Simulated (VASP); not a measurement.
# Al2O3 (R-3c) in VASP: single point with LDA

Aim: the single point of Al2O3 with LDA.

Everything below comes from runs of VASP 6.6.1. Logs are shortened: lines on timing, memory, paths and dates and some standing lists are left out, and cuts for length are marked.

**Measured values to compare with.**

From “Multi-petahertz electron interference in Cr:Al2O3 solid-state material”, 2018, pmc:5906618, for a bulk crystal of Al2O3: band gap 8.7 eV (optical).

How close the calculation comes is told below.

### Step 1. The cell of the first run

Symmetry: R-3c, No. 167, trigonal system. The conventional cell has a = 4.729 Å, b = 4.729 Å, c = 12.890 Å, α = 90.00°, β = 90.00°, γ = 120.00°. Within 2.4 Å of Al (site symmetry 3) lie 6 O at 1.84 to 1.95 Å. Within 2.4 Å of O (site symmetry 2) lie 4 Al at 1.84 to 1.95 Å.

### Step 2. Single point, LDA

INCAR

```
PREC     = Accurate       # precision mode
ENCUT    = 1340           # plane-wave cutoff, eV
EDIFF    = 1E-6           # SCF threshold, eV
ISMEAR   = 0              # smearing method
SIGMA    = 0.02           # smearing width, eV
LREAL    = F              # projectors in reciprocal space
LASPH    = T              # aspherical terms in the spheres
NELM     = 120            # most SCF steps
ALGO     = Normal         # electronic algorithm
ISIF     = 2              # what is computed and relaxed
LWAVE    = F              # write WAVECAR
LCHARG   = T              # write CHGCAR
GGA      = CA             # functional
LELF     = T              # ELF
LVHAR    = T            
NBANDS   = 35             # bands
GGA_COMPAT= F
```

KPOINTS

```
Automatic mesh
0
Gamma
  6 6 6
```

POSCAR

```
Al2O3
1.0
    2.3643538321      1.3650603214      4.2965513472
   -2.3643538321      1.3650603214      4.2965513472
    0.0000000000     -2.7301206429      4.2965513472
Al O
4 6
Direct
    0.3519823809      0.3519823809      0.3519823809
    0.1480176191      0.1480176191      0.1480176191
    0.6480176191      0.6480176191      0.6480176191
    0.8519823809      0.8519823809      0.8519823809
    0.5558334230      0.9441665770      0.2500000000
    0.2500000000      0.5558334230      0.9441665770
    0.9441665770      0.2500000000      0.5558334230
    0.4441665770      0.0558334230      0.7500000000
    0.7500000000      0.4441665770      0.0558334230
    0.0558334230      0.7500000000      0.4441665770
```

Potentials or basis: VASP PAW LDA potentials, release 64 (Al, O_h).

On the command line:

```sh
$ cat potpaw_LDA.64/Al/POTCAR potpaw_LDA.64/O_h/POTCAR > POTCAR
$ mpirun -np 1 vasp_std > vasp.out
```

OUTCAR:

```text
PREC = Accurate
   ENCUT = 1340
   EDIFF = 1E-6
   ISMEAR = 0
   LREAL = F
   LASPH = T
   NELM = 120
   ISIF = 2
   GGA = CA

 ion  position               nearest neighbor table
   1  0.352  0.352  0.352-  10 1.84   9 1.84   8 1.84   7 1.95   5 1.95   6 1.95   2 2.63   3 2.77
                             3 2.77   3 2.77   2 3.20   2 3.20   2 3.20
   2  0.148  0.148  0.148-   9 1.84  10 1.84   8 1.84   6 1.95   5 1.95   7 1.95   1 2.63   4 2.77
                             4 2.77   4 2.77   1 3.20   1 3.20   1 3.20
   3  0.648  0.648  0.648-   7 1.84   6 1.84   5 1.84  10 1.95   8 1.95   9 1.95   4 2.63   1 2.77
                             1 2.77   1 2.77   4 3.20   4 3.20   4 3.20
   4  0.852  0.852  0.852-   6 1.84   7 1.84   5 1.84   9 1.95   8 1.95  10 1.95   3 2.63   2 2.77
                             2 2.77   2 2.77   3 3.20   3 3.20   3 3.20
   5  0.556  0.944  0.250-   3 1.84   4 1.84   1 1.95   2 1.95
   6  0.250  0.556  0.944-   4 1.84   3 1.84   2 1.95   1 1.95
   7  0.944  0.250  0.556-   3 1.84   4 1.84   1 1.95   2 1.95
   8  0.444  0.056  0.750-   1 1.84   2 1.84   3 1.95   4 1.95
   9  0.750  0.444  0.056-   2 1.84   1 1.84   4 1.95   3 1.95
  10  0.056  0.750  0.444-   1 1.84   2 1.84   3 1.95   4 1.95

  LATTYP: Found a trigonal (rhomboedric) cell.
 ALAT       =     5.0905709114
 COS(alpha) =     0.5685584639

  Lattice vectors:

 A1 = (   2.3643538321,   1.3650603214,   4.2965513472)
 A2 = (  -2.3643538321,   1.3650603214,   4.2965513472)
 A3 = (   0.0000000000,  -2.7301206429,   4.2965513472)

Analysis of symmetry for initial positions (statically):
=====================================================================
 Subroutine PRICEL returns:
 Original cell was already a primitive cell.

 Routine SETGRP: Setting up the symmetry group for a
 trigonal (rhombohedral) supercell.

 Subroutine GETGRP returns: Found 12 space group operations
 (whereof  6 operations were pure point group operations)
 out of a pool of 12 trial point group operations.

The static configuration has the point symmetry S_6 .
 The point group associated with its full space group is D_3d.

Analysis of symmetry for dynamics (positions and initial velocities):
=====================================================================
 Subroutine PRICEL returns:
 Original cell was already a primitive cell.

 Routine SETGRP: Setting up the symmetry group for a
 trigonal (rhombohedral) supercell.

 Subroutine GETGRP returns: Found 12 space group operations
 (whereof  6 operations were pure point group operations)
 out of a pool of 12 trial point group operations.

The dynamic configuration has the point symmetry S_6 .
 The point group associated with its full space group is D_3d.

 Subroutine INISYM returns: Found 12 space group operations
 (whereof  6 operations are pure point group operations),
 and found     1 'primitive' translations

----------------------------------------------------------------------------------------

                                     Primitive cell

  volume of cell :      83.2023

  direct lattice vectors                    reciprocal lattice vectors
     2.364353832  1.365060321  4.296551347     0.211474270  0.122094727  0.077581601
    -2.364353832  1.365060321  4.296551347    -0.211474270  0.122094727  0.077581601
     0.000000000 -2.730120643  4.296551347     0.000000000 -0.244189453  0.077581601

  length of vectors
     5.090570911  5.090570911  5.090570911     0.256217474  0.256217474  0.256217474

  position of ions in fractional coordinates (direct lattice)
     0.351982381  0.351982381  0.351982381
     0.148017619  0.148017619  0.148017619
     0.648017619  0.648017619  0.648017619
     0.851982381  0.851982381  0.851982381
     0.555833423  0.944166577  0.250000000
     0.250000000  0.555833423  0.944166577
     0.944166577  0.250000000  0.555833423
     0.444166577  0.055833423  0.750000000
     0.750000000  0.444166577  0.055833423
     0.055833423  0.750000000  0.444166577

  ion indices of the primitive-cell ions
   primitive index   ion index
                 1           1
                 2           2
                 3           3
                 4           4
                 5           5
                 6           6
                 7           7
                 8           8
                 9           9
                10          10

----------------------------------------------------------------------------------------

 KPOINTS: Automatic mesh

Automatic generation of k-mesh.
 Grid dimensions read from file:
 generate k-points for:    6    6    6

 Generating k-lattice:

  Cartesian coordinates                     Fractional coordinates (reciprocal lattice)
     0.035245712  0.020349121  0.012930267     0.166666667 -0.000000000 -0.000000000
    -0.035245712  0.020349121  0.012930267    -0.000000000  0.166666667 -0.000000000
     0.000000000 -0.040698242  0.012930267     0.000000000  0.000000000  0.166666667

  Length of vectors
     0.042702912  0.042702912  0.042702912

  Shift w.r.t. Gamma in fractional coordinates (k-lattice)
     0.000000000  0.000000000  0.000000000

 Subroutine IBZKPT returns following result:
 ===========================================

 Found     32 irreducible k-points:

 Following reciprocal coordinates:
            Coordinates               Weight
  0.000000  0.000000  0.000000      1.000000
  0.166667  0.000000  0.000000      6.000000
  0.333333  0.000000  0.000000      6.000000
  0.500000 -0.000000  0.000000      3.000000
  0.166667  0.166667  0.000000      6.000000
  0.333333  0.166667  0.000000     12.000000
[... 16 lines left out ...]
  0.500000  0.500000  0.166667      6.000000
 -0.333333  0.500000  0.166667     12.000000
 [... further k-points ...]
   k-points           NKPTS =     32   k-points in BZ     NKDIM =     32   number of bands    NBANDS=     35
   number of dos      NEDOS =    301   number of ions     NIONS =     10
   total plane-waves  NPLWV = 262144
   dimension x,y,z NGX =    64 NGY =   64 NGZ =   64
   dimension x,y,z NGXF=   128 NGYF=  128 NGZF=  128
   ions per type =               4   6
   NGX,Y,Z   is equivalent  to a cutoff of  20.90, 20.90, 20.90 a.u.
   NGXF,Y,Z  is equivalent  to a cutoff of  41.80, 41.80, 41.80 a.u.
 SYSTEM =  unknown system
   PREC   = accura    normal or accurate (medium, high low for compatibility)
   ISTART =      0    job   : 0-new  1-cont  2-samecut
   ICHARG =      2    charge: 1-file 2-atom 10-const
   ISPIN  =      1    spin polarized calculation?
   LNONCOLLINEAR =      F non collinear calculations
   LSORBIT =      F    spin-orbit coupling
   LASPH  =      T    aspherical Exc in radial PAW
   ENCUT  = 1340.0 eV  98.49 Ry    9.92 a.u.  15.19 15.19 15.19*2*pi/ulx,y,z
   NELM   =    120;   NELMIN=  2; NELMDL= -5     # of ELM steps
   EDIFF  = 0.1E-05   stopping-criterion for ELM
   LREAL  =      F    real-space projection
   EDIFFG = 0.1E-04   stopping-criterion for IOM
   NSW    =      0    number of steps for IOM
   IBRION =     -1    ionic relax: 0-MD 1-quasi-New 2-CG
   NFREE  =      0    steps in history (QN), initial steepest desc. (CG)
   ISIF   =      2    stress and relaxation
   ISYM   =      2    0-nonsym 1-usesym 2-fastsym
   POTIM  = 0.5000    time-step for ionic-motion
   TEBEG  =    0.0;   TEEND  =   0.0 temperature during run
   PSTRESS=    0.0 pullay stress
   NELECT =      48.0000    total number of electrons
   NUPDOWN=      -1.0000    fix difference up-down
   EMIN   =  10.00;   EMAX   =-10.00  energy-range for DOS
   EFERMI =   0.00;   METHOD = LEGACY
   ISMEAR =     0;   SIGMA  =   0.02  broadening in eV -4-tet -1-fermi 0-gaus
   EFERMI_NEDOS =   21; number of points for ismear=-14 and -15
   IALGO  =     38    algorithm
   IMIX   =      4    mixing-type and parameters
     AMIX     =   0.40;   BMIX     =  1.00
     AMIX_MAG =   1.60;   BMIX_MAG =  1.00
  volume/ion in A,a.u.               =       8.32        56.15
  Fermi-wavevector in a.u.,A,eV,Ry     =   1.362835  2.575385 25.270375  1.857320
  Thomas-Fermi vector in A             =   2.489291
   LORBIT       =      0    0 simple, 1 ext, 2 COOP (PROOUT), +10 PAW based schemes
   GGA     = CA    functional components
   LHFCALC =     F    Hartree Fock is set to
   AEXX    =    0.0000 exact exchange contribution
   IVDW    =     0    specifies the selected vdW correction
   LEPSILON=     F    determine dielectric tensor
   LRPA    =     F    only Hartree local field effects (RPA)
 non-spin polarized calculation
 Gauss-broadening in eV      SIGMA  =   0.02
  energy-cutoff  :     1340.00
  volume of cell :       83.20
 maximum number of plane-waves:      9308
 NGX is ok and might be reduce to    64

 number of electron      48.0000001 magnetization

 Free energy of the ion-electron system (eV)
  ---------------------------------------------------
  ext. energy  EPLUGINS =         0.00000000
  ---------------------------------------------------
  free energy    TOTEN  =       -83.18434364 eV

  energy without entropy =      -83.18434364  energy(sigma->0) =      -83.18434364

 E-fermi :   6.7383     XC(G=0): -12.2776

 val. band max:        6.6262674197   @ k =   0.0000   0.0000   0.0000
 cond. band min:      13.0760024839   @ k =   0.0000   0.0000   0.0000
 fundamental gap:      6.4497350642
 Fermi energy:         6.7383165804

 k-point     1 :       0.0000    0.0000    0.0000
  band No.  band energies     occupation
      1     -12.5587      2.00000
      2     -10.0399      2.00000
      3      -9.7339      2.00000
      4      -9.7339      2.00000
      5      -9.3916      2.00000
      6      -9.3916      2.00000
[... 27 lines left out ...]
     34      20.3917      0.00000
     35      21.2611      0.00000

 k-point     2 :       0.1667    0.0000    0.0000
  band No.  band energies     occupation
      1     -12.4070      2.00000
      2     -10.1256      2.00000
      3      -9.8233      2.00000
      4      -9.7651      2.00000
      5      -9.4661      2.00000
      6      -9.4024      2.00000
[... 27 lines left out ...]
     34      19.6444      0.00000
     35      20.9093      0.00000

 k-point     3 :       0.3333    0.0000    0.0000
  band No.  band energies     occupation
      1     -11.9741      2.00000
      2     -10.6322      2.00000
      3      -9.7967      2.00000
      4      -9.7669      2.00000
      5      -9.6229      2.00000
      6      -9.4734      2.00000
[... 27 lines left out ...]
     34      20.0347      0.00000
     35      20.1169      0.00000
[... 723 lines left out ...]
 k-point    23 :       0.5000    0.5000    0.1667
  band No.  band energies     occupation
      1     -11.4677      2.00000
      2     -10.7108      2.00000
      3     -10.3242      2.00000
      4     -10.0615      2.00000
      5      -9.6522      2.00000
      6      -9.3409      2.00000
[... 27 lines left out ...]
     34      19.9253      0.00000
     35      20.3718      0.00000

 k-point    24 :      -0.3333    0.5000    0.1667
  band No.  band energies     occupation
      1     -11.1664      2.00000
      2     -10.7617      2.00000
      3     -10.4888      2.00000
      4     -10.2435      2.00000
      5      -9.5960      2.00000
      6      -9.3666      2.00000
[... 27 lines left out ...]
     34      19.9514      0.00000
     35      20.1463      0.00000

 [... further k-points ...]

------------------------ aborting loop because EDIFF is reached ----------------------------------------

  FORCE on cell =-STRESS in cart. coord.  units (eV):
  Direction    XX          YY          ZZ          XY          YZ          ZX
  --------------------------------------------------------------------------------------
  -------------------------------------------------------------------------------------
  Total        0.3154374      0.3154374      0.2287014      0.0000000     -0.0000000      0.0000000
  in kB        6.0741870      6.0741870      4.4039643      0.0000000     -0.0000000      0.0000000
  external PRESSURE =       5.5174461 kB  Pullay stress =       0.0000000 kB

 VOLUME and BASIS-vectors are now :
 -----------------------------------------------------------------------------
  energy-cutoff  :     1340.00
  volume of cell :       83.20
      direct lattice vectors                 reciprocal lattice vectors
     2.364353832  1.365060321  4.296551347     0.211474270  0.122094727  0.077581601
    -2.364353832  1.365060321  4.296551347    -0.211474270  0.122094727  0.077581601
     0.000000000 -2.730120643  4.296551347     0.000000000 -0.244189453  0.077581601

 POSITION                                       TOTAL-FORCE (eV/Angst)
 -----------------------------------------------------------------------------------
      0.00000     -0.00000      4.53693         0.000000      0.000000     -0.007754
      0.00000     -0.00000      1.90790         0.000000     -0.000000      0.007754
      0.00000     -0.00000      8.35272         0.000000     -0.000000      0.007754
      0.00000     -0.00000     10.98176         0.000000      0.000000     -0.007754
     -0.91816      1.36506      7.51896        -0.007264      0.000000      0.000000
     -0.72310     -1.47768      7.51896         0.003632     -0.006291     -0.000000
      1.64126      0.11262      7.51896         0.003632      0.006291     -0.000000
      0.91816     -1.36506      5.37069         0.007264      0.000000     -0.000000
      0.72310      1.47768      5.37069        -0.003632      0.006291     -0.000000
     -1.64126     -0.11262      5.37069        -0.003632     -0.006291     -0.000000
 -----------------------------------------------------------------------------------
    total drift:                                0.000000      0.000000     -0.000000

  FREE ENERGIE OF THE ION-ELECTRON SYSTEM (eV)
  ---------------------------------------------------
  free  energy   TOTEN  =       -83.1843436436 eV

  energy  without entropy=      -83.1843436436  energy(sigma->0) =      -83.18434364
```

Run time: 7.2 min. Hardware: 1 thread of AMD EPYC 7R13 (Zen 3), shared host; peak memory 0.55 GiB.

What came out:

- Free energy: -83.1843 eV
- Pressure: 0.6 GPa
- Largest force: 0.008 eV/Å
- Band gap on the k mesh: 6.45 eV

Forces in eV/Å, atoms in the order of the input:
```
Al   0.000  0.000 -0.008
Al   0.000  0.000  0.008
Al   0.000  0.000  0.008
Al   0.000  0.000 -0.008
O   -0.007  0.000  0.000
O    0.004 -0.006  0.000
O    0.004  0.006  0.000
O    0.007  0.000  0.000
O   -0.004  0.006  0.000
O   -0.004 -0.006  0.000
```

Stress tensor (GPa, compression positive):
```
0.61 0.00 0.00
0.00 0.61 0.00
0.00 0.00 0.44
```

### Step 3. Against experiment

Step 2. Measured gap of Al2O3: 8.7 eV (optical; quoted in “Multi-petahertz electron interference in Cr:Al2O3 solid-state material”, 2018, pmc:5906618). This calculation gives 6.45 eV (-2.25 eV). The value is that of LDA on a finite k mesh, which can miss the band edges, without temperature or zero-point motion. Semilocal functionals fall short of measured gaps as a rule.
